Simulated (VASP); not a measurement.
# Ti (P6_3/mmc) in VASP: settings compared, part 2 of 2

VASP 6.6.1. Earlier steps stand in the parts before.

### 3 Electric field gradients, r2SCAN

The input, POSCAR:

```
Ti
1.0
    2.9500000000      0.0000000000      0.0000000000
   -1.4750000000      2.5547749412      0.0000000000
    0.0000000000      0.0000000000      4.6800000000
Ti
2
Direct
    0.3333333333      0.6666666667      0.2500000000
    0.6666666667      0.3333333333      0.7500000000
```

The input, INCAR.step1:

```
SYSTEM = Ti
PREC = Accurate
ENCUT = 440
ISMEAR = -1
SIGMA = 0.05
LREAL = .FALSE.
LASPH = .TRUE.
NELM = 120
NBANDS = 19
GGA = PE
ALGO = Normal
EDIFF = 1E-5
LWAVE = .TRUE.
LCHARG = .FALSE.
GGA_COMPAT = .FALSE.
```

The input, INCAR.step2:

```
SYSTEM = Ti
PREC = Accurate
ENCUT = 440
EDIFF = 1E-8
ISMEAR = -1
SIGMA = 0.05
LREAL = .FALSE.
LASPH = .TRUE.
NELM = 120
ALGO = Normal
ISIF = 2
LWAVE = .FALSE.
LCHARG = .FALSE.
METAGGA = R2SCAN
LMIXTAU = .TRUE.
LEFG = .TRUE.
NBANDS = 19
ISTART = 1
GGA_COMPAT = .FALSE.
```

The input, KPOINTS:

```
regular mesh
0
G
  13 13 7
  0 0 0
```

Potentials or basis: VASP PAW PBE potentials, release 64 (Ti_sv).

On the command line:

```
cat potpaw_PBE.64/Ti_sv/POTCAR > POTCAR
cp INCAR.step1 INCAR
mpirun -np 1 vasp_std > vasp.out
cp INCAR.step2 INCAR
mpirun -np 1 vasp_std > vasp.out
```

OUTCAR:

```text
SYSTEM = Ti
   PREC = Accurate
   ENCUT = 440
   EDIFF = 1E-8
   ISMEAR = -1
   LREAL = .FALSE.
   LASPH = .TRUE.
   NELM = 120
   ISIF = 2
   METAGGA = R2SCAN
   ISTART = 1

 ion  position               nearest neighbor table
   1  0.333  0.667  0.250-   2 2.89   2 2.89   2 2.89   2 2.89   2 2.89   2 2.89
   2  0.667  0.333  0.750-   1 2.89   1 2.89   1 2.89   1 2.89   1 2.89   1 2.89

  LATTYP: Found a hexagonal cell.
 ALAT       =     2.9500000000
 C/A-ratio  =     1.5864406780

  Lattice vectors:

 A1 = (   2.9500000000,   0.0000000000,   0.0000000000)
 A2 = (  -1.4750000000,   2.5547749412,   0.0000000000)
 A3 = (   0.0000000000,   0.0000000000,   4.6800000000)

Analysis of symmetry for initial positions (statically):
=====================================================================
 Subroutine PRICEL returns:
 Original cell was already a primitive cell.

 Routine SETGRP: Setting up the symmetry group for a
 hexagonal supercell.

 Subroutine GETGRP returns: Found 24 space group operations
 (whereof 12 operations were pure point group operations)
 out of a pool of 24 trial point group operations.

The static configuration has the point symmetry D_3d.
 The point group associated with its full space group is D_6h.

Analysis of symmetry for dynamics (positions and initial velocities):
=====================================================================
 Subroutine PRICEL returns:
 Original cell was already a primitive cell.

 Routine SETGRP: Setting up the symmetry group for a
 hexagonal supercell.

 Subroutine GETGRP returns: Found 24 space group operations
 (whereof 12 operations were pure point group operations)
 out of a pool of 24 trial point group operations.

[... 158 lines left out ...]
      2     -50.8911      2.00000
      3     -26.5721      2.00000
      4     -25.9332      2.00000
      5     -25.9332      2.00000
      6     -25.8732      2.00000
[... 505 lines left out ...]
      6     -25.9601      2.00000
[... 11 lines left out ...]
     18      10.1488      0.00000
     19      11.6979      0.00000

 [... further k-points ...]

------------------------ aborting loop because EDIFF is reached ----------------------------------------

  FORCE on cell =-STRESS in cart. coord.  units (eV):
  Direction    XX          YY          ZZ          XY          YZ          ZX
  --------------------------------------------------------------------------------------
  -------------------------------------------------------------------------------------
  Total       -0.4390643     -0.4390643     -0.5596551      0.0000000      0.0000000      0.0000000
  in kB      -19.9442704    -19.9442704    -25.4220479      0.0000000      0.0000000      0.0000000
  external PRESSURE =     -21.7701962 kB  Pullay stress =       0.0000000 kB

 VOLUME and BASIS-vectors are now :
 -----------------------------------------------------------------------------
  energy-cutoff  :      440.00
  volume of cell :       35.27
      direct lattice vectors                 reciprocal lattice vectors
     2.950000000  0.000000000  0.000000000     0.338983051  0.195711956  0.000000000
    -1.475000000  2.554774941  0.000000000     0.000000000  0.391423911  0.000000000
     0.000000000  0.000000000  4.680000000     0.000000000  0.000000000  0.213675214

 POSITION                                       TOTAL-FORCE (eV/Angst)
 -----------------------------------------------------------------------------------
     -0.00000      1.70318      1.17000         0.000000     -0.000000      0.000000
      1.47500      0.85159      3.51000        -0.000000      0.000000      0.000000
 -----------------------------------------------------------------------------------
    total drift:                               -0.000000      0.000000     -0.000000

  FREE ENERGIE OF THE ION-ELECTRON SYSTEM (eV)
  ---------------------------------------------------
  free  energy   TOTEN  =       -25.8955562107 eV

  energy  without entropy=      -25.8805609883  energy(sigma->0) =      -25.88805860

 Electric field gradients (V/A^2)
---------------------------------------------------------------------
 ion       V_xx      V_yy      V_zz      V_xy      V_xz      V_yz
---------------------------------------------------------------------
   1      -8.410    -8.407    16.818     0.003     0.000    -0.000
   2      -8.410    -8.407    16.818     0.003    -0.000     0.000
---------------------------------------------------------------------

 Electric field gradients after diagonalization (V/A^2)
 (convention: |V_zz| > |V_xx| > |V_yy|)
----------------------------------------------------------------------
 ion       V_xx      V_yy      V_zz     asymmetry (V_yy - V_xx)/ V_zz
----------------------------------------------------------------------
   1      -8.412    -8.406    16.818       0.000
   2      -8.412    -8.406    16.818       0.000
----------------------------------------------------------------------

           NMR quadrupolar parameters

 Cq : quadrupolar parameter    Cq=e*Q*V_zz/h
 eta: asymmetry parameters     (V_yy - V_xx)/ V_zz
 Q  : nuclear electric quadrupole moment in mb (millibarn)
----------------------------------------------------------------------
 ion       Cq(MHz)       eta       Q (mb)
----------------------------------------------------------------------
   1       0.041       0.000       1.000
   2       0.041       0.000       1.000
----------------------------------------------------------------------
```

OUTCAR.step1:

```text
SYSTEM = Ti
   PREC = Accurate
   ENCUT = 440
   ISMEAR = -1
   LREAL = .FALSE.
   LASPH = .TRUE.
[... 751 lines left out ...]
     -0.00000      1.70318      1.17000         0.000000     -0.000000      0.000000
      1.47500      0.85159      3.51000        -0.000000      0.000000      0.000000
 -----------------------------------------------------------------------------------
    total drift:                               -0.000000      0.000000     -0.000000

  FREE ENERGIE OF THE ION-ELECTRON SYSTEM (eV)
  ---------------------------------------------------
  free  energy   TOTEN  =       -15.6703092475 eV

  energy  without entropy=      -15.6520608373  energy(sigma->0) =      -15.66118504
```

OSZICAR.step1:

```text
N       E                     dE             d eps       ncg     rms          rms(c)
DAV:   1     0.248989668479E+03    0.24899E+03   -0.11910E+04  3200   0.141E+03
DAV:   2     0.116557438579E+02   -0.23733E+03   -0.23352E+03  3307   0.415E+02
DAV:   3    -0.165337504947E+02   -0.28189E+02   -0.27870E+02  5923   0.119E+02
DAV:   4    -0.177516067284E+02   -0.12179E+01   -0.12162E+01  3690   0.251E+01
DAV:   5    -0.178052391864E+02   -0.53632E-01   -0.53627E-01  4768   0.387E+00    0.117E+01
DAV:   6    -0.156719739408E+02    0.21333E+01   -0.78370E+00  3725   0.278E+01    0.289E+00
DAV:   7    -0.156544064580E+02    0.17567E-01   -0.69924E-01  4792   0.600E+00    0.205E+00
DAV:   8    -0.156774923796E+02   -0.23086E-01   -0.18770E-01  3482   0.500E+00    0.669E-01
DAV:   9    -0.156699477615E+02    0.75446E-02   -0.42926E-02  3620   0.206E+00    0.617E-02
DAV:  10    -0.156702759169E+02   -0.32816E-03   -0.27315E-03  4676   0.302E-01    0.780E-02
DAV:  11    -0.156703196753E+02   -0.43758E-04   -0.96460E-05  3575   0.664E-02    0.362E-02
DAV:  12    -0.156703085172E+02    0.11158E-04   -0.34625E-05  3103   0.473E-02    0.436E-03
DAV:  13    -0.156703092475E+02   -0.73023E-06   -0.87232E-07  1710   0.864E-03
   1 F= -.15670309E+02 E0= -.15661185E+02  d E =-.182484E-01
```

Wall time 3.5 min (1 thread of Intel Xeon 8481C, shared host); peak memory 0.16 GiB.

What came out:

```
Free energy                             : -25.8956 eV
Pressure                                : -2.2 GPa
Band gap on the k mesh                  : zero (bands 12 and 13 overlap by 1.23 eV)
Largest electric field gradient by atom : Ti +16.8 V/Å²
```

Electric field gradients, principal values (V/Å²):
| atom | least | middle | greatest (by size) |
| --- | --- | --- | --- |
| 1 Ti | -8.406 | -8.412 | 16.818 |
| 2 Ti | -8.406 | -8.412 | 16.818 |

Caveat: without QUAD_EFG the Cq values of the log hold for a quadrupole moment of 1 mb, not for the nuclei; the PAW data sets were made with another functional, which shifts forces and pressure a little.

### 4 Electric field gradients, PBEsol

The input, INCAR:

```
SYSTEM = Ti
  ALGO = Normal
  EDIFF = 1E-8
  ENCUT = 400
  GGA = PS
  GGA_COMPAT = .False.
  ISIF = 2
  ISMEAR = -1
  LASPH = .True.
  LCHARG = .False.
  LEFG = .True.
  LREAL = .False.
  LWAVE = .False.
  NBANDS = 19
  NELM = 120
  PREC = Accurate
  SIGMA = 0.05
```

The input, KPOINTS:

```
k-points
0
Gamma
  13 13 7
  0 0 0
```

POSCAR is that of step 3.

Potentials or basis: VASP PAW PBE potentials, release 64 (Ti_sv).

On the command line:

```
cat potpaw_PBE.64/Ti_sv/POTCAR > POTCAR
mpirun -np 1 vasp_std > vasp.out
```

OUTCAR:

```text
SYSTEM = Ti
   EDIFF = 1E-8
   ENCUT = 400
   GGA = PS
   ISIF = 2
   ISMEAR = -1
   LASPH = .True.
   LREAL = .False.
   NELM = 120
   PREC = Accurate

 ion  position               nearest neighbor table
   1  0.333  0.667  0.250-   2 2.89   2 2.89   2 2.89   2 2.89   2 2.89   2 2.89
   2  0.667  0.333  0.750-   1 2.89   1 2.89   1 2.89   1 2.89   1 2.89   1 2.89

  LATTYP: Found a hexagonal cell.
 ALAT       =     2.9500000000
 C/A-ratio  =     1.5864406780

  Lattice vectors:

 A1 = (   2.9500000000,   0.0000000000,   0.0000000000)
 A2 = (  -1.4750000000,   2.5547749412,   0.0000000000)
 A3 = (   0.0000000000,   0.0000000000,   4.6800000000)

Analysis of symmetry for initial positions (statically):
=====================================================================
 Subroutine PRICEL returns:
 Original cell was already a primitive cell.

 Routine SETGRP: Setting up the symmetry group for a
 hexagonal supercell.
[... 719 lines left out ...]
  volume of cell :       35.27
      direct lattice vectors                 reciprocal lattice vectors
     2.950000000  0.000000000  0.000000000     0.338983051  0.195711956  0.000000000
    -1.475000000  2.554774941  0.000000000     0.000000000  0.391423911  0.000000000
     0.000000000  0.000000000  4.680000000     0.000000000  0.000000000  0.213675214

 POSITION                                       TOTAL-FORCE (eV/Angst)
 -----------------------------------------------------------------------------------
     -0.00000      1.70318      1.17000         0.000000      0.000000      0.000000
      1.47500      0.85159      3.51000        -0.000000      0.000000      0.000000
 -----------------------------------------------------------------------------------
    total drift:                               -0.000000      0.000000     -0.000000

  FREE ENERGIE OF THE ION-ELECTRON SYSTEM (eV)
  ---------------------------------------------------
  free  energy   TOTEN  =       -16.6367614988 eV

  energy  without entropy=      -16.6182244179  energy(sigma->0) =      -16.62749296

 Electric field gradients (V/A^2)
---------------------------------------------------------------------
 ion       V_xx      V_yy      V_zz      V_xy      V_xz      V_yz
---------------------------------------------------------------------
   1      -8.505    -8.502    17.007     0.003     0.000    -0.000
   2      -8.505    -8.502    17.007     0.003    -0.000     0.000
---------------------------------------------------------------------

 Electric field gradients after diagonalization (V/A^2)
 (convention: |V_zz| > |V_xx| > |V_yy|)
----------------------------------------------------------------------
 ion       V_xx      V_yy      V_zz     asymmetry (V_yy - V_xx)/ V_zz
----------------------------------------------------------------------
   1      -8.506    -8.500    17.007       0.000
   2      -8.506    -8.500    17.007       0.000
----------------------------------------------------------------------

           NMR quadrupolar parameters

 Cq : quadrupolar parameter    Cq=e*Q*V_zz/h
 eta: asymmetry parameters     (V_yy - V_xx)/ V_zz
 Q  : nuclear electric quadrupole moment in mb (millibarn)
----------------------------------------------------------------------
 ion       Cq(MHz)       eta       Q (mb)
----------------------------------------------------------------------
   1       0.041       0.000       1.000
   2       0.041       0.000       1.000
----------------------------------------------------------------------
```

OSZICAR:

```text
N       E                     dE             d eps       ncg     rms          rms(c)
DAV:   1     0.240634564089E+03    0.24063E+03   -0.11376E+04  3192   0.134E+03
DAV:   2     0.979369605549E+01   -0.23084E+03   -0.22697E+03  3305   0.401E+02
DAV:   3    -0.180084863812E+02   -0.27802E+02   -0.27519E+02  6036   0.116E+02
[... 11 lines left out ...]
DAV:  15    -0.166367616296E+02   -0.27292E-06   -0.27518E-08  3218   0.131E-03    0.533E-04
DAV:  16    -0.166367615541E+02    0.75464E-07   -0.54463E-09  1785   0.641E-04    0.479E-05
DAV:  17    -0.166367615159E+02    0.38239E-07   -0.79866E-10  1725   0.239E-04    0.242E-05
DAV:  18    -0.166367615020E+02    0.13919E-07   -0.33315E-10  1695   0.144E-04    0.719E-06
DAV:  19    -0.166367614988E+02    0.31873E-08   -0.14727E-10  1665   0.931E-05
   1 F= -.16636761E+02 E0= -.16627493E+02  d E =-.185371E-01
```

stdout:

```text
POSCAR found type information on POSCAR Ti
 POSCAR found :  1 types and       2 ions
 scaLAPACK will be used
 -----------------------------------------------------------------------------
|                                                                             |
|                                                                             |
|     You enforced a specific xc type in the INCAR file but a different       |
|     I HOPE YOU KNOW WHAT YOU ARE DOING!                                     |
|                                                                             |
 -----------------------------------------------------------------------------

 LDA part: xc-table for (Slater+PW92), standard interpolation
 POSCAR, INCAR and KPOINTS ok, starting setup
 FFT: planning ... GRIDC
 FFT: planning ... GRID_SOFT
 FFT: planning ... GRID
 WAVECAR not read
 entering main loop
ion   1

ion   2
```

It took 59 s on 1 thread of Intel Xeon 8481C, shared host; peak memory 0.15 GiB.

What came out:

```
Free energy                             : -16.6368 eV
Pressure                                : -6.6 GPa
Band gap on the k mesh                  : zero (bands 12 and 13 overlap by 1.09 eV)
Largest electric field gradient by atom : Ti +17.0 V/Å²
```

Levels at points of the mesh, in eV from the Fermi level:
| k point | band 10 | band 11 | band 12 | band 13 | band 14 | band 15 |
| --- | --- | --- | --- | --- | --- | --- |
| (0.00, 0.00, 0.00) | -2.65 | 0.72 | 0.76 | 0.76 | 0.86 | 1.25 |

Electric field gradients, principal values (V/Å²):
```
atom   least  middle  greatest (by size)
1 Ti  -8.500  -8.506              17.007
2 Ti  -8.500  -8.506              17.007
```

Caveat: the cell stands under tension; without QUAD_EFG the Cq values of the log hold for a quadrupole moment of 1 mb, not for the nuclei; the PAW data sets were made with another functional, which shifts forces and pressure a little.

### 5 The runs side by side

| level | k mesh | cutoff (eV) | gap on the mesh (eV) | pressure (GPa) |
| --- | --- | --- | --- | --- |
| PBEsol | 5 × 5 × 3 | 400 | none | -6.8 |
| r2SCAN | 13 × 13 × 7 | 440 | none | -2.2 |
| PBEsol | 13 × 13 × 7 | 400 | none | -6.6 |

Alike in all rows: task electric field gradients; potentials or basis VASP PAW PBE potentials, release 64 (Ti_sv); no spin polarisation; cell as given; smearing fermi-dirac 0.05 eV.

Caveats: some runs use coarse meshes; the PAW data sets were made with another functional, which shifts forces and pressure a little; the cell stands under tension (at least some runs).

Absolute energies hang on the potentials; compare differences alone.
